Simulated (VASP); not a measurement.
# Ta5Cu (P6/mmm) in VASP: further runs

The runs below take Ta5Cu through single point, with PBE.

Everything below comes from runs of VASP 6.6.1. Logs are shortened: lines on timing, memory, paths and dates and some standing lists are left out, and cuts for length are marked.

## 1. The cell of the first run

Symmetry: P6/mmm, No. 191, hexagonal system. The conventional cell has a = 4.675 Å, b = 4.675 Å, c = 5.566 Å, α = 90.00°, β = 90.00°, γ = 120.00°. Ta (site symmetry 6/mmm) has 2 Cu at 2.78 Å and 12 Ta at 3.03 Å within 3.7 Å. Ta (site symmetry 3m) has 8 Ta at 2.70 to 3.03 Å and 3 Cu at 3.04 Å within 3.6 Å. Within 3.7 Å of Cu (site symmetry 6/mmm) lie 14 Ta at 2.78 to 3.04 Å.

The cell was generated, and may not be a known phase.

## 2. Single point, PBE

INCAR reads:

```
SYSTEM = Ta5Cu
  PREC = Accurate
  ENCUT = 600
  EDIFF = 1E-6
  ISMEAR = 0
  SIGMA = 0.2
  LREAL = .False.
  LASPH = .True.
  NELM = 120
  ALGO = Normal
  ISIF = 2
  LWAVE = .False.
  LCHARG = .False.
  GGA = PE
  NBANDS = 42
  GGA_COMPAT = .False.
```

KPOINTS reads:

```
Automatic mesh
0
Gamma
  5 5 2
  0 0 0
```

POSCAR reads:

```
Ta5Cu
1.0
    4.6746141108      0.0000000000      0.0000000000
   -2.3373070554      4.0483345728      0.0000000000
    0.0000000000      0.0000000000      5.5660578299
Ta Cu
5 1
Direct
    0.0000000000      0.0000000000      0.5000000000
    0.3333333333      0.6666666667      0.2528442897
    0.6666666667      0.3333333333      0.2528442897
    0.6666666667      0.3333333333      0.7471557103
    0.3333333333      0.6666666667      0.7471557103
    0.0000000000      0.0000000000      0.0000000000
```

Potentials or basis: VASP PAW PBE potentials, release 64 (Ta_pv, Cu).

Run with:

```
$ cat potpaw_PBE.64/Ta_pv/POTCAR potpaw_PBE.64/Cu/POTCAR > POTCAR
$ mpirun -np 1 vasp_std > vasp.out
```

OUTCAR:

```text
SYSTEM = Ta5Cu
   PREC = Accurate
   ENCUT = 600
   EDIFF = 1E-6
   ISMEAR = 0
   LREAL = .False.
   LASPH = .True.
   NELM = 120
   ISIF = 2
   GGA = PE

 ion  position               nearest neighbor table
   1  0.000  0.000  0.500-   6 2.78   6 2.78   4 3.03   5 3.03   2 3.03   3 3.03   2 3.03   5 3.03
                             3 3.03   4 3.03   3 3.03   4 3.03   2 3.03   5 3.03
   2  0.333  0.667  0.253-   3 2.70   3 2.70   3 2.70   5 2.75   5 2.81   1 3.03   1 3.03   1 3.03
                             6 3.04   6 3.04   6 3.04
   3  0.667  0.333  0.253-   2 2.70   2 2.70   2 2.70   4 2.75   4 2.81   1 3.03   1 3.03   1 3.03
                             6 3.04   6 3.04   6 3.04
   4  0.667  0.333  0.747-   5 2.70   5 2.70   5 2.70   3 2.75   3 2.81   1 3.03   1 3.03   1 3.03
                             6 3.04   6 3.04   6 3.04
   5  0.333  0.667  0.747-   4 2.70   4 2.70   4 2.70   2 2.75   2 2.81   1 3.03   1 3.03   1 3.03
                             6 3.04   6 3.04   6 3.04
   6  0.000  0.000  0.000-   1 2.78   1 2.78   3 3.04   4 3.04   5 3.04   2 3.04   2 3.04   5 3.04
                             3 3.04   4 3.04   3 3.04   4 3.04   2 3.04   5 3.04

  LATTYP: Found a hexagonal cell.
 ALAT       =     4.6746141108
 C/A-ratio  =     1.1906988894

  Lattice vectors:

 A1 = (   4.6746141108,   0.0000000000,   0.0000000000)
 A2 = (  -2.3373070554,   4.0483345728,   0.0000000000)
 A3 = (   0.0000000000,   0.0000000000,   5.5660578299)

Analysis of symmetry for initial positions (statically):
=====================================================================
 Subroutine PRICEL returns:
 Original cell was already a primitive cell.

 Routine SETGRP: Setting up the symmetry group for a
 hexagonal supercell.

 Subroutine GETGRP returns: Found 24 space group operations
 (whereof 24 operations were pure point group operations)
 out of a pool of 24 trial point group operations.

The static configuration has the point symmetry D_6h.

Analysis of symmetry for dynamics (positions and initial velocities):
=====================================================================
 Subroutine PRICEL returns:
 Original cell was already a primitive cell.

 Routine SETGRP: Setting up the symmetry group for a
 hexagonal supercell.

 Subroutine GETGRP returns: Found 24 space group operations
 (whereof 24 operations were pure point group operations)
 out of a pool of 24 trial point group operations.

The dynamic configuration has the point symmetry D_6h.

 Subroutine INISYM returns: Found 24 space group operations
 (whereof 24 operations are pure point group operations),
 and found     1 'primitive' translations

----------------------------------------------------------------------------------------

                                     Primitive cell

  volume of cell :     105.3343

  direct lattice vectors                    reciprocal lattice vectors
     4.674614111  0.000000000  0.000000000     0.213921401  0.123507578  0.000000000
    -2.337307055  4.048334573  0.000000000     0.000000000  0.247015157  0.000000000
     0.000000000  0.000000000  5.566057830     0.000000000  0.000000000  0.179660368

  length of vectors
     4.674614111  4.674614111  5.566057830     0.247015157  0.247015157  0.179660368

  position of ions in fractional coordinates (direct lattice)
     0.000000000  0.000000000  0.500000000
     0.333333333  0.666666667  0.252844290
     0.666666667  0.333333333  0.252844290
     0.666666667  0.333333333  0.747155710
     0.333333333  0.666666667  0.747155710
     0.000000000  0.000000000  0.000000000

  ion indices of the primitive-cell ions
   primitive index   ion index
                 1           1
                 2           2
                 3           3
                 4           4
                 5           5
                 6           6

----------------------------------------------------------------------------------------

 KPOINTS: Automatic mesh

Automatic generation of k-mesh.
 Grid dimensions read from file:
 generate k-points for:    5    5    2

 Generating k-lattice:

  Cartesian coordinates                     Fractional coordinates (reciprocal lattice)
     0.042784280  0.024701516  0.000000000     0.200000000  0.000000000  0.000000000
     0.000000000  0.049403031  0.000000000     0.000000000  0.200000000  0.000000000
     0.000000000  0.000000000  0.089830184     0.000000000  0.000000000  0.500000000

  Length of vectors
     0.049403031  0.049403031  0.089830184

  Shift w.r.t. Gamma in fractional coordinates (k-lattice)
     0.000000000  0.000000000  0.000000000

 Subroutine IBZKPT returns following result:
 ===========================================

 Found     10 irreducible k-points:

 Following reciprocal coordinates:
            Coordinates               Weight
  0.000000  0.000000  0.000000      1.000000
  0.200000 -0.000000  0.000000      6.000000
  0.400000 -0.000000  0.000000      6.000000
  0.200000  0.200000  0.000000      6.000000
  0.400000  0.200000  0.000000      6.000000
  0.000000  0.000000  0.500000      1.000000
  0.200000 -0.000000  0.500000      6.000000
  0.400000 -0.000000  0.500000      6.000000
  0.200000  0.200000  0.500000      6.000000
  0.400000  0.200000  0.500000      6.000000
   k-points           NKPTS =     10   k-points in BZ     NKDIM =     10   number of bands    NBANDS=     42
   number of dos      NEDOS =    301   number of ions     NIONS =      6
   total plane-waves  NPLWV =  76800
   dimension x,y,z NGX =    40 NGY =   40 NGZ =   48
   dimension x,y,z NGXF=    80 NGYF=   80 NGZF=   96
   ions per type =               5   1
   NGX,Y,Z   is equivalent  to a cutoff of  14.23, 14.23, 14.34 a.u.
   NGXF,Y,Z  is equivalent  to a cutoff of  28.45, 28.45, 28.67 a.u.
 SYSTEM =  Ta5Cu
   PREC   = accura    normal or accurate (medium, high low for compatibility)
   ISTART =      0    job   : 0-new  1-cont  2-samecut
   ICHARG =      2    charge: 1-file 2-atom 10-const
   ISPIN  =      1    spin polarized calculation?
   LNONCOLLINEAR =      F non collinear calculations
   LSORBIT =      F    spin-orbit coupling
   LASPH  =      T    aspherical Exc in radial PAW
   ENCUT  =  600.0 eV  44.10 Ry    6.64 a.u.   9.34  9.34 11.12*2*pi/ulx,y,z
   NELM   =    120;   NELMIN=  2; NELMDL= -5     # of ELM steps
   EDIFF  = 0.1E-05   stopping-criterion for ELM
   LREAL  =      F    real-space projection
   EDIFFG = 0.1E-04   stopping-criterion for IOM
   NSW    =      0    number of steps for IOM
   IBRION =     -1    ionic relax: 0-MD 1-quasi-New 2-CG
   NFREE  =      0    steps in history (QN), initial steepest desc. (CG)
   ISIF   =      2    stress and relaxation
   ISYM   =      2    0-nonsym 1-usesym 2-fastsym
   POTIM  = 0.5000    time-step for ionic-motion
   TEBEG  =    0.0;   TEEND  =   0.0 temperature during run
   PSTRESS=    0.0 pullay stress
   NELECT =      66.0000    total number of electrons
   NUPDOWN=      -1.0000    fix difference up-down
   EMIN   =  10.00;   EMAX   =-10.00  energy-range for DOS
   EFERMI =   0.00;   METHOD = LEGACY
   ISMEAR =     0;   SIGMA  =   0.20  broadening in eV -4-tet -1-fermi 0-gaus
   EFERMI_NEDOS =   21; number of points for ismear=-14 and -15
   IALGO  =     38    algorithm
   IMIX   =      4    mixing-type and parameters
     AMIX     =   0.40;   BMIX     =  1.00
     AMIX_MAG =   1.60;   BMIX_MAG =  1.00
  volume/ion in A,a.u.               =      17.56       118.47
  Fermi-wavevector in a.u.,A,eV,Ry     =   1.400875  2.647271 26.700780  1.962452
  Thomas-Fermi vector in A             =   2.523793
   LORBIT       =      0    0 simple, 1 ext, 2 COOP (PROOUT), +10 PAW based schemes
   GGA     = PE    functional components
   LHFCALC =     F    Hartree Fock is set to
   AEXX    =    0.0000 exact exchange contribution
   IVDW    =     0    specifies the selected vdW correction
   LEPSILON=     F    determine dielectric tensor
   LRPA    =     F    only Hartree local field effects (RPA)
 non-spin polarized calculation
 Gauss-broadening in eV      SIGMA  =   0.20
  energy-cutoff  :      600.00
  volume of cell :      105.33
 maximum number of plane-waves:      3551
 NGX is ok and might be reduce to    40

 number of electron      65.9999996 magnetization

 Free energy of the ion-electron system (eV)
  ---------------------------------------------------
  ext. energy  EPLUGINS =         0.00000000
  ---------------------------------------------------
  free energy    TOTEN  =       -60.93568629 eV

  energy without entropy =      -60.85546939  energy(sigma->0) =      -60.89557784

 E-fermi :   5.7521     XC(G=0): -12.4277

 val. band max:        5.7414924568   @ k =   0.2000   0.2000   0.5000
 cond. band min:       5.7552288831   @ k =   0.4000   0.2000   0.5000
 fundamental gap:      0.0137364263
 Fermi energy:         5.7520569881

 k-point     1 :       0.0000    0.0000    0.0000
  band No.  band energies     occupation
      1     -28.9626      2.00000
      2     -28.7499      2.00000
      3     -28.7499      2.00000
      4     -28.6881      2.00000
      5     -28.6149      2.00000
      6     -28.6149      2.00000
[... 34 lines left out ...]
     41       8.4557      0.00000
     42       8.8382      0.00000

 k-point     2 :       0.2000   -0.0000    0.0000
  band No.  band energies     occupation
      1     -28.9646      2.00000
      2     -28.8357      2.00000
      3     -28.7443      2.00000
      4     -28.7094      2.00000
      5     -28.6413      2.00000
      6     -28.5812      2.00000
[... 34 lines left out ...]
     41       8.7218      0.00000
     42       9.1396      0.00000

 k-point     3 :       0.4000   -0.0000    0.0000
  band No.  band energies     occupation
      1     -28.9485      2.00000
      2     -28.9295      2.00000
      3     -28.7692      2.00000
      4     -28.6806      2.00000
      5     -28.6093      2.00000
      6     -28.6037      2.00000
[... 267 lines left out ...]
      4     -28.5461      2.00000
      5     -28.5032      2.00000
      6     -28.4162      2.00000
[... 34 lines left out ...]
     41       8.5323      0.00000
     42       8.5796      0.00000

 k-point    10 :       0.4000    0.2000    0.5000
  band No.  band energies     occupation
      1     -28.8544      2.00000
      2     -28.8398      2.00000
      3     -28.6048      2.00000
      4     -28.5732      2.00000
      5     -28.4489      2.00000
      6     -28.3573      2.00000
[... 34 lines left out ...]
     41       8.5616      0.00000
     42       8.9130      0.00000

------------------------ aborting loop because EDIFF is reached ----------------------------------------

  FORCE on cell =-STRESS in cart. coord.  units (eV):
  Direction    XX          YY          ZZ          XY          YZ          ZX
  --------------------------------------------------------------------------------------
  -------------------------------------------------------------------------------------
  Total        0.4298867      0.4298867      0.0526670      0.0000000      0.0000000     -0.0000000
  in kB        6.5387503      6.5387503      0.8010864      0.0000000      0.0000000     -0.0000000
  external PRESSURE =       4.6261957 kB  Pullay stress =       0.0000000 kB

 VOLUME and BASIS-vectors are now :
 -----------------------------------------------------------------------------
  energy-cutoff  :      600.00
  volume of cell :      105.33
      direct lattice vectors                 reciprocal lattice vectors
     4.674614111  0.000000000  0.000000000     0.213921401  0.123507578  0.000000000
    -2.337307055  4.048334573  0.000000000     0.000000000  0.247015157  0.000000000
     0.000000000  0.000000000  5.566057830     0.000000000  0.000000000  0.179660368

 POSITION                                       TOTAL-FORCE (eV/Angst)
 -----------------------------------------------------------------------------------
      0.00000      0.00000      2.78303         0.000000      0.000000      0.000000
     -0.00000      2.69889      1.40735        -0.000000      0.000000     -0.046357
      2.33731      1.34944      1.40735         0.000000      0.000000     -0.046357
      2.33731      1.34944      4.15871        -0.000000     -0.000000      0.046357
     -0.00000      2.69889      4.15871        -0.000000     -0.000000      0.046357
      0.00000      0.00000      0.00000         0.000000      0.000000      0.000000
 -----------------------------------------------------------------------------------
    total drift:                                0.000000     -0.000000     -0.000000

  FREE ENERGIE OF THE ION-ELECTRON SYSTEM (eV)
  ---------------------------------------------------
  free  energy   TOTEN  =       -60.9356862928 eV

  energy  without entropy=      -60.8554693862  energy(sigma->0) =      -60.89557784
```

It took 1.9 min on 1 thread of Intel Xeon 8481C, shared host; peak memory 0.28 GiB.

What came out:

* Free energy: -60.9357 eV
* Pressure: 0.5 GPa
* Largest force: 0.046 eV/Å
* Band gap on the k mesh: zero (bands 33 and 34 overlap by 1.33 eV)

Forces on the atoms (eV/Å):
```
Ta   0.000  0.000  0.000
Ta   0.000  0.000 -0.046
Ta   0.000  0.000 -0.046
Ta   0.000  0.000  0.046
Ta   0.000  0.000  0.046
Cu   0.000  0.000  0.000
```

Caveat: the k points lie up to 0.56 Å⁻¹ apart, too coarse for converged energies and pressures of a metal; spin-orbit coupling is left out, which moves the levels of the heavy elements.

## 3. Single point, PBE

This run uses another cell than the first one, of 20.28 Å³/atom.

INCAR reads:

```
ALGO = Normal ; EDIFF = 1E-6
ENCUT = 600 ; GGA = PE
GGA_COMPAT = F ; ISIF = 2
ISMEAR = 0 ; LASPH = T
LCHARG = F ; LREAL = F
LWAVE = F ; NBANDS = 42
NELM = 120 ; PREC = Accurate
SIGMA = 0.2
```

KPOINTS reads:

```
k-points
0
Gamma
  4 4 4
```

POSCAR reads:

```
Ta5Cu
1.0
    5.5707988660      0.0000000000      0.0000000000
   -2.7853994330      4.8244533373      0.0000000000
    0.0000000000      0.0000000000      4.5278254909
Ta Cu
5 1
Direct
    0.5000000000      0.0000000000      0.5000000000
    0.5000000000      0.5000000000      0.5000000000
    0.0000000000      0.5000000000      0.5000000000
    0.3333333333      0.6666666667      0.0000000000
    0.6666666667      0.3333333333      0.0000000000
    0.0000000000      0.0000000000      0.0000000000
```

Potentials or basis: VASP PAW PBE potentials, release 64 (Ta_pv, Cu).

Run with:

```
$ cat potpaw_PBE.64/Ta_pv/POTCAR potpaw_PBE.64/Cu/POTCAR > POTCAR
$ mpirun -np 1 vasp_std > vasp.out
```

Wall time 2.1 min (1 thread of Intel Xeon 8481C, shared host); peak memory 0.31 GiB.

The run converged. Its results:

```
Free energy            : -57.9411 eV
Pressure               : 0.6 GPa
Band gap on the k mesh : zero (bands 33 and 34 overlap by 0.61 eV)
```

Stress tensor (GPa, compression positive):
```
0.87 0.00 0.00
0.00 0.87 0.00
0.00 0.00 0.00
```

Levels at points of the mesh, in eV from the Fermi level:
| k point | band 31 | band 32 | band 33 | band 34 | band 35 | band 36 |
| --- | --- | --- | --- | --- | --- | --- |
| (0.00, 0.00, 0.00) | -0.96 | -0.96 | -0.75 | 0.15 | 0.15 | 2.14 |
| (0.50, 0.00, 0.00) | -0.93 | -0.79 | -0.57 | 0.30 | 0.42 | 1.50 |
| (0.00, 0.00, 0.50) | 0.20 | 0.30 | 0.30 | 0.36 | 0.90 | 0.90 |
| (0.50, 0.00, 0.50) | -0.45 | -0.40 | -0.26 | -0.23 | 0.20 | 0.37 |

Caveat: spin-orbit coupling is left out, which moves the levels of the heavy elements.

The gap in the log of VASP goes by the Fermi energy; the results here count the filled bands.